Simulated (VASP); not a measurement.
# SbPt (Fm-3m) in VASP: settings compared, part 2 of 2

VASP 6.6.1. Earlier steps stand in the parts before.

### 3 Relaxation of cell and atoms, PBE

This run uses another cell than the first one, of 22.39 Å³/atom.

The input, INCAR:

```
SYSTEM = SbPt
PREC = Accurate
ENCUT = 500
EDIFF = 1E-7
ISMEAR = 1
SIGMA = 0.0709
LREAL = .False.
LASPH = .True.
NELM = 120
ALGO = Normal
ISIF = 3
LWAVE = .False.
LCHARG = .False.
GGA = PE
IBRION = 2
NSW = 60
EDIFFG = -0.01
GGA_COMPAT = .False.
NELMIN = 4
```

The input, KPOINTS:

```
Automatic mesh
0
Gamma
  6 6 6
  0 0 0
```

The input, POSCAR:

```
SbPt
1.0
    0.0000000000      2.8185200000      2.8185200000
    2.8185200000      0.0000000000      2.8185200000
    2.8185200000      2.8185200000      0.0000000000
Pt Sb
1 1
Direct
    0.0000000000      0.0000000000      0.0000000000
    0.5000000000      0.5000000000      0.5000000000
```

Potentials or basis: VASP PAW PBE potentials, release 64 (Pt, Sb).

Run with:

```bash
cat potpaw_PBE.64/Pt/POTCAR potpaw_PBE.64/Sb/POTCAR > POTCAR
mpirun -np 1 vasp_std > vasp.out
```

OUTCAR:

```text
SYSTEM = SbPt
   PREC = Accurate
   ENCUT = 500
   EDIFF = 1E-7
   ISMEAR = 1
   LREAL = .False.
   LASPH = .True.
   NELM = 120
   ISIF = 3
   GGA = PE
   IBRION = 2
   NSW = 60
   EDIFFG = -0.01
   NELMIN = 4

 ion  position               nearest neighbor table
   1  0.000  0.000  0.000-   2 2.82   2 2.82   2 2.82   2 2.82   2 2.82   2 2.82
   2  0.500  0.500  0.500-   1 2.82   1 2.82   1 2.82   1 2.82   1 2.82   1 2.82

  LATTYP: Found a face centered cubic cell.
 ALAT       =     5.6370400000

  Lattice vectors:

 A1 = (   0.0000000000,   2.8185200000,   2.8185200000)
 A2 = (   2.8185200000,   0.0000000000,   2.8185200000)
 A3 = (   2.8185200000,   2.8185200000,   0.0000000000)

Analysis of symmetry for initial positions (statically):
=====================================================================
 Subroutine PRICEL returns:
 Original cell was already a primitive cell.

 Routine SETGRP: Setting up the symmetry group for a
 face centered cubic supercell.

 Subroutine GETGRP returns: Found 48 space group operations
 (whereof 48 operations were pure point group operations)
 out of a pool of 48 trial point group operations.

The static configuration has the point symmetry O_h .

Analysis of symmetry for dynamics (positions and initial velocities):
=====================================================================
[... 159 lines left out ...]
  Total       -1.5739131     -1.5739131     -1.5739131      0.0000000     -0.0000000      0.0000000
  in kB      -56.3116153    -56.3116153    -56.3116153      0.0000000     -0.0000000      0.0000000
  external PRESSURE =     -56.3116153 kB  Pullay stress =       0.0000000 kB
[... 23 lines left out ...]
--------------------------------------- Ionic step        2  -------------------------------------------

 number of electron      15.0000001 magnetization

 E-fermi :  10.0055     XC(G=0): -11.5876

 val. band max:        9.9890886762   @ k =   0.5000   0.3333   0.0000
 cond. band min:      10.0448735338   @ k =  -0.3333   0.3333   0.1667
 fundamental gap:      0.0557848576
 Fermi energy:        10.0055243198

 k-point     1 :       0.0000    0.0000    0.0000
  band No.  band energies     occupation
      1      -2.6355      2.00000
      2       6.4916      2.00000
      3       6.4916      2.00000
      4       6.4916      2.00000
      5       6.5999      2.00000
      6       6.5999      2.00000
      7      11.4024     -0.00000
      8      11.4024     -0.00000
      9      11.4024     -0.00000
     10      15.4380      0.00000
     11      17.8697      0.00000
[... 279 lines left out ...]
--------------------------------------- Ionic step        4  -------------------------------------------

 number of electron      14.9999999 magnetization

 Free energy of the ion-electron system (eV)
  ---------------------------------------------------
  ext. energy  EPLUGINS =         0.00000000
  ---------------------------------------------------
  free energy    TOTEN  =       -10.76632917 eV

  energy without entropy =      -10.76330330  energy(sigma->0) =      -10.76532055

 E-fermi :   9.0550     XC(G=0): -11.2609

 val. band max:        9.0428704947   @ k =   0.5000   0.3333   0.0000
 cond. band min:       9.0879794704   @ k =  -0.3333   0.3333   0.1667
 fundamental gap:      0.0451089757
 Fermi energy:         9.0550015087

 k-point     1 :       0.0000    0.0000    0.0000
  band No.  band energies     occupation
      1      -3.0733      2.00000
      2       5.8290      2.00000
      3       5.8290      2.00000
      4       5.8290      2.00000
      5       5.8887      2.00000
      6       5.8887      2.00000
      7      10.3281     -0.00000
      8      10.3281     -0.00000
      9      10.3281     -0.00000
     10      13.6788      0.00000
     11      17.0887      0.00000
[... 237 lines left out ...]
  FREE ENERGIE OF THE ION-ELECTRON SYSTEM (eV)
  ---------------------------------------------------
  free  energy   TOTEN  =       -10.7663291690 eV

  energy  without entropy=      -10.7633032998  energy(sigma->0) =      -10.76532055

 reached required accuracy - stopping structural energy minimisation
```

OSZICAR:

```text
N       E                     dE             d eps       ncg     rms          rms(c)
DAV:   1     0.698527387254E+02    0.69853E+02   -0.60144E+03   352   0.108E+03
DAV:   2    -0.831639878019E+01   -0.78169E+02   -0.72885E+02   451   0.207E+02
DAV:   3    -0.108939924097E+02   -0.25776E+01   -0.25135E+01   400   0.407E+01
[... 37 lines left out ...]
DAV:   1    -0.107664745292E+02   -0.15260E-03   -0.25172E-03   364   0.526E-01    0.759E-02
DAV:   2    -0.107663439128E+02    0.13062E-03   -0.85617E-04   355   0.285E-01    0.265E-02
DAV:   3    -0.107663306441E+02    0.13269E-04   -0.43585E-05   352   0.674E-02    0.124E-02
DAV:   4    -0.107663291534E+02    0.14906E-05   -0.10162E-05   372   0.194E-02    0.336E-03
DAV:   5    -0.107663291690E+02   -0.15535E-07   -0.47014E-07   361   0.609E-03
   4 F= -.10766329E+02 E0= -.10765321E+02  d E =-.418567E-01
```

CONTCAR:

```text
SbPt
   1.00000000000000
    -0.0000000000000000    2.7700440044242418    2.7700440044242418
     2.7700440044242418   -0.0000000000000000    2.7700440044242418
     2.7700440044242418    2.7700440044242418   -0.0000000000000000
  Pt              Sb
     1     1
Direct
     1.0000000000000000    1.0000000000000000    0.0000000000000000
     0.5000000000000000    0.5000000000000000    0.5000000000000000

  0.00000000E+00  0.00000000E+00  0.00000000E+00
  0.00000000E+00  0.00000000E+00  0.00000000E+00
```

Run time: 39 s. Hardware: 1 thread of Intel Xeon Platinum 8259CL at 2.50GHz (Skylake/Cascade Lake), shared host; peak memory 0.18 GiB.

What came out:

| Property | Result |
| --- | --- |
| Free energy | -10.7663 eV |
| Relaxed volume | 21.25 Å³/atom |
| Relaxed cell | a = 3.917 Å, b = 3.917 Å, c = 3.917 Å, α = 60.00°, β = 60.00°, γ = 60.00° |
| Space group after relaxing (to 0.1 Å) | Fm-3m (No. 225) |
| Energy gained by relaxing | 20.9 meV/atom |
| Ionic steps | 4 |
| Pressure after relaxing | 0.0 GPa |
| Band gap on the k mesh | zero (an odd number of electrons rules out a gap without spin polarisation) |

The path:
| step | energy change (eV) | largest force (eV/Å) | pressure (GPa) | volume (Å³) |
| --- | --- | --- | --- | --- |
| 1 | 0.0000 | 0.0000 | -5.63 | 44.78 |
| 2 | 0.0313 | 0.0000 | 9.45 | 39.87 |
| 3 | -0.0418 | 0.0000 | -0.08 | 42.55 |
| 4 | -0.0419 | 0.0000 | 0.04 | 42.51 |

Final structure:
```
Pt Sb
1.0
     0.00000    2.77004    2.77004
     2.77004    0.00000    2.77004
     2.77004    2.77004    0.00000
Pt Sb
1 1
Cartesian
  2.7700 2.7700 5.5401
  2.7700 2.7700 2.7700
```

Levels at points of the mesh, in eV from the Fermi level:
```csv
k point,band 4,band 5,band 6,band 7,band 8,band 9,band 10,band 11
"(0.00, 0.00, 0.00)",-3.23,-3.17,-3.17,1.27,1.27,1.27,4.62,8.03
"(0.50, 0.00, 0.00)",-4.63,-2.51,-2.51,-2.06,4.21,4.61,4.61,5.63
"(0.50, 0.50, 0.00)",-2.79,-2.19,-2.19,-1.57,-1.41,-1.41,0.97,7.32
```

Caveat: spin-orbit coupling is left out, which moves the levels of the heavy elements.

### 4 Relaxation of cell and atoms, PBE

This run uses another cell than the first one, of 22.39 Å³/atom.

The input, INCAR:

```
ALGO = Normal ; EDIFF = 1E-7
EDIFFG = -0.01 ; ENCUT = 500
GGA = PE ; GGA_COMPAT = F
IBRION = 2 ; ISIF = 3
ISMEAR = 1 ; LASPH = T
LCHARG = F ; LREAL = F
LWAVE = F ; NELM = 120
NELMIN = 4 ; NSW = 60
PREC = Accurate ; SIGMA = 0.0709
```

The input, KPOINTS:

```
k-points
0
Gamma
  6 6 6
```

POSCAR is that of step 3.

Potentials or basis: VASP PAW PBE potentials, release 64 (Pt, Sb).

Run with:

```bash
cat potpaw_PBE.64/Pt/POTCAR potpaw_PBE.64/Sb/POTCAR > POTCAR
mpirun -np 1 vasp_std > vasp.out
```

OUTCAR:

```text
EDIFF = 1E-7
   EDIFFG = -0.01
   ENCUT = 500
   GGA = PE
   IBRION = 2
   ISIF = 3
   ISMEAR = 1
   LASPH = T
   LREAL = F
   NELM = 120
   NELMIN = 4
   NSW = 60
   PREC = Accurate

 ion  position               nearest neighbor table
   1  0.000  0.000  0.000-   2 2.82   2 2.82   2 2.82   2 2.82   2 2.82   2 2.82
   2  0.500  0.500  0.500-   1 2.82   1 2.82   1 2.82   1 2.82   1 2.82   1 2.82

  LATTYP: Found a face centered cubic cell.
 ALAT       =     5.6370400000

  Lattice vectors:

 A1 = (   0.0000000000,   2.8185200000,   2.8185200000)
 A2 = (   2.8185200000,   0.0000000000,   2.8185200000)
 A3 = (   2.8185200000,   2.8185200000,   0.0000000000)

Analysis of symmetry for initial positions (statically):
=====================================================================
 Subroutine PRICEL returns:
 Original cell was already a primitive cell.

 Routine SETGRP: Setting up the symmetry group for a
 face centered cubic supercell.

 Subroutine GETGRP returns: Found 48 space group operations
[... 212 lines left out ...]
      8      11.4024     -0.00000
      9      11.4024     -0.00000
     10      15.4380      0.00000
     11      17.8697      0.00000
[... 279 lines left out ...]
--------------------------------------- Ionic step        4  -------------------------------------------

 number of electron      14.9999999 magnetization

 Free energy of the ion-electron system (eV)
  ---------------------------------------------------
  ext. energy  EPLUGINS =         0.00000000
  ---------------------------------------------------
  free energy    TOTEN  =       -10.76632917 eV

  energy without entropy =      -10.76330330  energy(sigma->0) =      -10.76532055

 E-fermi :   9.0550     XC(G=0): -11.2609

 val. band max:        9.0428704947   @ k =   0.5000   0.3333   0.0000
 cond. band min:       9.0879794704   @ k =  -0.3333   0.3333   0.1667
 fundamental gap:      0.0451089757
 Fermi energy:         9.0550015087

 k-point     1 :       0.0000    0.0000    0.0000
  band No.  band energies     occupation
      1      -3.0733      2.00000
      2       5.8290      2.00000
      3       5.8290      2.00000
      4       5.8290      2.00000
      5       5.8887      2.00000
      6       5.8887      2.00000
      7      10.3281     -0.00000
      8      10.3281     -0.00000
      9      10.3281     -0.00000
     10      13.6788      0.00000
     11      17.0887      0.00000
[... 237 lines left out ...]
  FREE ENERGIE OF THE ION-ELECTRON SYSTEM (eV)
  ---------------------------------------------------
  free  energy   TOTEN  =       -10.7663291690 eV

  energy  without entropy=      -10.7633032998  energy(sigma->0) =      -10.76532055

 reached required accuracy - stopping structural energy minimisation
```

It took 59 s on 1 thread of Intel Xeon Platinum 8259CL at 2.50GHz (Skylake/Cascade Lake), shared host; peak memory 0.18 GiB.

Results:

```
Free energy                           : -10.7663 eV
Relaxed volume                        : 21.25 Å³/atom
Relaxed cell                          : a = 3.917 Å, b = 3.917 Å, c = 3.917 Å, α = 60.00°, β = 60.00°, γ = 60.00°
Space group after relaxing (to 0.1 Å) : Fm-3m (No. 225)
Energy gained by relaxing             : 20.9 meV/atom
Ionic steps                           : 4
Pressure after relaxing               : 0.0 GPa
Band gap on the k mesh                : zero (an odd number of electrons rules out a gap without spin polarisation)
```

Step by step:
```csv
step,energy change (eV),largest force (eV/Å),pressure (GPa),volume (Å³)
1,0.0000,0.0000,-5.63,44.78
2,0.0313,0.0000,9.45,39.87
3,-0.0418,0.0000,-0.08,42.55
4,-0.0419,0.0000,0.04,42.51
```

Final structure:
```yaml
crystal:
  lattice:
    - [0.00000, 2.77004, 2.77004]
    - [2.77004, 0.00000, 2.77004]
    - [2.77004, 2.77004, 0.00000]
  atoms:
    - { symbol: Pt, position: [0.00000, 0.00000, 0.00000] }
    - { symbol: Sb, position: [0.50000, 0.50000, 0.50000] }
```

Levels at points of the mesh, in eV from the Fermi level:
| k point | band 5 | band 6 | band 7 | band 8 | band 9 | band 10 |
| --- | --- | --- | --- | --- | --- | --- |
| (0.00, 0.00, 0.00) | -3.17 | -3.17 | 1.27 | 1.27 | 1.27 | 4.62 |
| (0.50, 0.00, 0.00) | -2.51 | -2.51 | -2.06 | 4.21 | 4.61 | 4.61 |
| (0.50, 0.50, 0.00) | -2.19 | -2.19 | -1.57 | -1.41 | -1.41 | 0.97 |

Caveat: spin-orbit coupling is left out, which moves the levels of the heavy elements.

The gap in the log of VASP goes by the Fermi energy; the results here count the filled bands.